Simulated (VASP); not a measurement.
# Si (P6/mmm) in VASP: elastic constants with PBEsol

Aim: the elastic constants of Si with PBEsol.

All numbers are computed with VASP 6.6.1; they aren't measurements. Logs are shortened: lines on timing, memory, paths and dates and some standing lists are left out, and cuts for length are marked.

## (1) The cell of the first run

It takes space group P6/mmm (No. 191, hexagonal). Conventional cell: a = 2.527 Å, b = 2.527 Å, c = 2.373 Å, α = 90.00°, β = 90.00°, γ = 120.00°. Si (site symmetry 6/mmm) has 8 Si at 2.37 to 2.53 Å within 3.1 Å.

This isn't the form of Si at room conditions, which is diamond.

## (2) Elastic constants, PBEsol

INCAR

```
SYSTEM = Si
PREC = Accurate
ENCUT = 600
EDIFF = 1E-8
ISMEAR = -1
SIGMA = 0.1
LREAL = .False.
LASPH = .True.
NELM = 80
ALGO = Normal
ISIF = 3
LWAVE = .False.
LCHARG = .False.
GGA = PS
IBRION = 6
NFREE = 2
POTIM = 0.015
NSW = 1
```

KPOINTS

```
regular mesh
0
Gamma
  20 20 18
  0 0 0
```

POSCAR

```
Si
1.0
    2.5270000000      0.0000000000      0.0000000000
   -1.2635000000      2.1884462000      0.0000000000
    0.0000000000      0.0000000000      2.3730000000
Si
1
Direct
    0.0000000000      0.0000000000      0.0000000000
```

Potentials or basis: VASP PAW PBE potentials, release 64 (Si).

Command:

```
$ cat potpaw_PBE.64/Si/POTCAR > POTCAR
$ mpirun -np 1 vasp_std > vasp.out
```

OUTCAR:

```text
SYSTEM = Si
   PREC = Accurate
   ENCUT = 600
   EDIFF = 1E-8
   ISMEAR = -1
   LREAL = .False.
   LASPH = .True.
   NELM = 80
   ISIF = 3
   GGA = PS
   IBRION = 6
   NFREE = 2
   POTIM = 0.015
   NSW = 1

 ion  position               nearest neighbor table
   1  0.000  0.000  0.000-

  LATTYP: Found a hexagonal cell.
 ALAT       =     2.5270000000
 C/A-ratio  =     0.9390581717

  Lattice vectors:

 A1 = (   2.5270000000,   0.0000000000,   0.0000000000)
 A2 = (  -1.2635000000,   2.1884462000,   0.0000000000)
 A3 = (   0.0000000000,   0.0000000000,   2.3730000000)

Analysis of symmetry for initial positions (statically):
=====================================================================
 Subroutine PRICEL returns:
 Original cell was already a primitive cell.

 Routine SETGRP: Setting up the symmetry group for a
 hexagonal supercell.

 Subroutine GETGRP returns: Found 24 space group operations
 (whereof 24 operations were pure point group operations)
 out of a pool of 24 trial point group operations.

The static configuration has the point symmetry D_6h.

Analysis of symmetry for dynamics (positions and initial velocities):
=====================================================================
 Subroutine PRICEL returns:
 Original cell was already a primitive cell.

 Routine SETGRP: Setting up the symmetry group for a
 hexagonal supercell.

 Subroutine GETGRP returns: Found 24 space group operations
 (whereof 24 operations were pure point group operations)
 out of a pool of 24 trial point group operations.

The dynamic configuration has the point symmetry D_6h.

 Subroutine INISYM returns: Found 24 space group operations
 (whereof 24 operations are pure point group operations),
 and found     1 'primitive' translations

----------------------------------------------------------------------------------------

                                     Primitive cell

  volume of cell :      13.1232

  direct lattice vectors                    reciprocal lattice vectors
     2.527000000  0.000000000  0.000000000     0.395726157  0.228472603  0.000000000
    -1.263500000  2.188446200  0.000000000     0.000000000  0.456945206  0.000000000
     0.000000000  0.000000000  2.373000000     0.000000000  0.000000000  0.421407501

  length of vectors
     2.527000000  2.527000004  2.373000000     0.456945207  0.456945206  0.421407501

  position of ions in fractional coordinates (direct lattice)
     0.000000000  0.000000000  0.000000000

  ion indices of the primitive-cell ions
   primitive index   ion index
                 1           1

----------------------------------------------------------------------------------------

 KPOINTS: regular mesh

Automatic generation of k-mesh.
 Grid dimensions read from file:
 generate k-points for:   20   20   18

 Generating k-lattice:

  Cartesian coordinates                     Fractional coordinates (reciprocal lattice)
     0.019786308  0.011423630  0.000000000     0.050000000  0.000000000  0.000000000
     0.000000000  0.022847260  0.000000000     0.000000000  0.050000000  0.000000000
     0.000000000  0.000000000  0.023411528     0.000000000  0.000000000  0.055555556

[... 91 lines left out ...]
 maximum number of plane-waves:       450
   NGX = 11   NGY = 11   NGZ =  9

--------------------------------------- Ionic step        1  -------------------------------------------

 number of electron       4.0000000 magnetization

 Free energy of the ion-electron system (eV)
  ---------------------------------------------------
  ext. energy  EPLUGINS =         0.00000000
  ---------------------------------------------------
  free energy    TOTEN  =        -5.47409837 eV

  energy without entropy =       -5.46349097  energy(sigma->0) =       -5.46879467

------------------------ aborting loop because EDIFF is reached ----------------------------------------

  FORCE on cell =-STRESS in cart. coord.  units (eV):
  Direction    XX          YY          ZZ          XY          YZ          ZX
  --------------------------------------------------------------------------------------
  -------------------------------------------------------------------------------------
  Total        1.4273624      1.4273624      1.5788349      0.0000000      0.0000000      0.0000000
  in kB      174.2633228    174.2633236    192.7562373      0.0000000      0.0000000      0.0000000
  external PRESSURE =     180.4276279 kB  Pullay stress =       0.0000000 kB
[... 86 lines left out ...]
  FREE ENERGIE OF THE ION-ELECTRON SYSTEM (eV)
  ---------------------------------------------------
  free  energy   TOTEN  =        -5.4496446004 eV

  energy  without entropy=       -5.4390173002  energy(sigma->0) =       -5.44433095

[... ionic steps 4 to 14 ...]

--------------------------------------- Ionic step       15  -------------------------------------------

 number of electron       4.0000000 magnetization

------------------------ aborting loop because EDIFF is reached ----------------------------------------
[... 65 lines left out ...]
--------------------------------------- Ionic step       17  -------------------------------------------

 number of electron       4.0000000 magnetization

 Free energy of the ion-electron system (eV)
  ---------------------------------------------------
  ext. energy  EPLUGINS =         0.00000000
  ---------------------------------------------------
  free energy    TOTEN  =        -5.47409813 eV

  energy without entropy =       -5.46349075  energy(sigma->0) =       -5.46879444

 E-fermi :  11.1700     XC(G=0): -11.5844

 val. band max:       11.1124570063   @ k =   0.2500   0.1000   0.2222
 cond. band min:      11.1833314708   @ k =   0.2500   0.2000   0.1667
 fundamental gap:      0.0708744645
 Fermi energy:        11.1700343719

 k-point     1 :       0.0000    0.0000    0.0000
  band No.  band energies     occupation
      1      -4.0222      2.00000
      2      18.7801      0.00000
      3      20.0323      0.00000
      4      22.7312      0.00000
      5      22.7312      0.00000
      6      23.8476      0.00000
[... 199 lines left out ...]
 k-point    24 :       0.2500    0.1000    0.0000
  band No.  band energies     occupation
      1      -1.0938      2.00000
      2      10.4082      1.99902
      3      14.5218      0.00000
      4      21.6712      0.00000
      5      22.4779      0.00000
      6      26.3043      0.00000

 [... further k-points ...]

------------------------ aborting loop because EDIFF is reached ----------------------------------------

  FORCE on cell =-STRESS in cart. coord.  units (eV):
  Direction    XX          YY          ZZ          XY          YZ          ZX
  --------------------------------------------------------------------------------------
  -------------------------------------------------------------------------------------
  Total        1.4273798      1.4273799      1.5788501      0.0000000      0.0000000      0.0000000
  in kB      174.2654484    174.2654492    192.7580981      0.0000000      0.0000000      0.0000000
  external PRESSURE =     180.4296653 kB  Pullay stress =       0.0000000 kB
[... 16 lines left out ...]
  FREE ENERGIE OF THE ION-ELECTRON SYSTEM (eV)
  ---------------------------------------------------
  free  energy   TOTEN  =        -5.4740981331 eV

  energy  without entropy=       -5.4634907528  energy(sigma->0) =       -5.46879444

 INTERNAL STRAIN TENSORS FROM STRAINED CELLS
 ============================================

 INTERNAL STRAIN TENSOR FOR ION    1 for displacements in x,y,z  (eV/Angst):
          X           Y           Z          XY          YZ          ZX
  --------------------------------------------------------------------------------
  x     0.00000    -0.00000     0.00000     0.00000    -0.00000     0.00000
  y     0.00000     0.00000     0.00000     0.00000     0.00000     0.00000
  z     0.00000     0.00000     0.00000     0.00000     0.00000     0.00000

 INTERNAL STRAIN TENSORS FROM DISPLACED ATOMS
 ============================================

 INTERNAL STRAIN TENSOR FOR ION    1 for displacements in x,y,z  (eV/Angst):
          X           Y           Z          XY          YZ          ZX
  --------------------------------------------------------------------------------
  x     0.00000     0.00000     0.00000     0.00000     0.00000     0.00000
  y     0.00000     0.00000     0.00000     0.00000     0.00000     0.00000
  z     0.00000     0.00000     0.00000     0.00000     0.00000     0.00000

 Eigenvectors and eigenvalues of the dynamical matrix
 ----------------------------------------------------

   1 f  =    0.000000 THz     0.000000 2PiTHz    0.000000 cm-1     0.000000 meV
             X         Y         Z           dx          dy          dz
      0.000000  0.000000  0.000000     0.000000    0.000000    1.000000

   2 f  =    0.000000 THz     0.000000 2PiTHz    0.000000 cm-1     0.000000 meV
             X         Y         Z           dx          dy          dz
      0.000000  0.000000  0.000000     0.000000   -1.000000    0.000000

   3 f  =    0.000000 THz     0.000000 2PiTHz    0.000000 cm-1     0.000000 meV
             X         Y         Z           dx          dy          dz
      0.000000  0.000000  0.000000    -1.000000   -0.000000    0.000000

--------------------------------------------------------------------------------------------------------

 ELASTIC MODULI CONTR FROM IONIC RELAXATION (kBar)
 Direction    XX          YY          ZZ          XY          YZ          ZX
 --------------------------------------------------------------------------------
 XX           0.0000      0.0000      0.0000      0.0000      0.0000      0.0000
 YY           0.0000      0.0000      0.0000      0.0000      0.0000      0.0000
 ZZ           0.0000      0.0000      0.0000      0.0000      0.0000      0.0000
 XY           0.0000      0.0000      0.0000      0.0000      0.0000      0.0000
 YZ           0.0000      0.0000      0.0000      0.0000      0.0000      0.0000
 ZX           0.0000      0.0000      0.0000      0.0000      0.0000      0.0000
 --------------------------------------------------------------------------------

 TOTAL ELASTIC MODULI (kBar)
 Direction    XX          YY          ZZ          XY          YZ          ZX
 --------------------------------------------------------------------------------
 XX        3035.9077   1224.2464    613.4998      0.0000     -0.0000      0.0000
 YY        1224.2464   3035.9078    613.4998     -0.0000     -0.0000      0.0000
 ZZ         613.4998    613.4998   4634.0522      0.0000     -0.0000      0.0000
 XY           0.0000     -0.0000      0.0000    905.8307     -0.0000      0.0000
 YZ          -0.0000     -0.0000     -0.0000      0.0000    828.4483      0.0000
 ZX           0.0000      0.0000      0.0000      0.0000      0.0000    828.4483
 --------------------------------------------------------------------------------
```

It took 15 min on 1 thread of Oxide Virtual Turin-like, shared host; peak memory 0.37 GiB.

Results:

```yaml
Voigt_bulk_modulus: 191 GPa
```

Elastic tensor in Voigt notation (GPa, in the Cartesian axes of the cell as first typed):
```
321 140  80   0   0   0
140 321  80   0   0   0
 80  80 483   0   0   0
  0   0   0  83   0   0
  0   0   0   0  83   0
  0   0   0   0   0  91
```

Clamped-ion elastic tensor (GPa):
```
321 140  80   0   0   0
140 321  80   0   0   0
 80  80 483   0   0   0
  0   0   0  83   0   0
  0   0   0   0  83   0
  0   0   0   0   0  91
```

Note on the elastic constants: the pressures along x, y and z are 17.4, 17.4 and 19.3 GPa, from OUTCAR's first "in kB" line. VASP's IBRION = 6 tables leave the pressure out of the nine constants of the upper-left block (C11, C12, …, C33). This is a convention, and it matters only for a stressed cell: the moduli and the test of stability need the slopes of stress against strain, which include it. So each of those nine had the mean of the pressures along its two axes added, and the others, such as C44, are unchanged. For a stress that isn't hydrostatic this is approximate, and the constants may still be off by about 1.8 GPa. That makes C11 321 GPa in place of 304, and the Voigt bulk modulus 191 GPa in place of 173. The table in the OUTCAR excerpt is as VASP printed it.

Caveat: the cell is under stress, which shifts elastic constants; the PAW data sets were made with another functional, which shifts forces and pressure a little.
